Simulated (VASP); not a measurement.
Input of a VASP 6.6.1 run:

INCAR

```
SYSTEM = Sn3Se
PREC = Accurate
ENCUT = 500
EDIFF = 1E-6
ISMEAR = -1
SIGMA = 0.1
LREAL = .False.
LASPH = .True.
NELM = 120
ALGO = Normal
ISIF = 2
LWAVE = .False.
LCHARG = .False.
GGA = PE
NBANDS = 32
GGA_COMPAT = .False.
```

The input KPOINTS:

```
regular mesh
0
Gamma
  6 6 6
  0 0 0
```

File POSCAR:

```
Sn3Se
1.0
    4.7418790000      0.0000000000      0.0000000000
    0.0000000000      4.7418790000      0.0000000000
    0.0000000000      0.0000000000      4.7418790000
Sn Se
3 1
Direct
    0.0000000000      0.5000000000      0.5000000000
    0.5000000000      0.0000000000      0.5000000000
    0.5000000000      0.5000000000      0.0000000000
    0.0000000000      0.0000000000      0.0000000000
```

Potentials or basis: VASP PAW PBE potentials, release 64 (Sn_d, Se).

Launch:

```console
$ cat potpaw_PBE.64/Sn_d/POTCAR potpaw_PBE.64/Se/POTCAR > POTCAR
$ mpirun -np 1 vasp_std > vasp.out
```

(1) Estimate the band gap on the k mesh.

(2) What does it give for the pressure?

Answers

(1) zero (bands 24 and 25 overlap by 2.29 eV).

(2) 0.2 GPa.

Caveat: spin-orbit coupling is left out, which moves the levels of the heavy elements.

Timing: the PBE single point behind this (4 atoms in its input) took 50 s (wall time) on one MPI rank of Intel Xeon 8481C. The host was shared, so the time is rough.
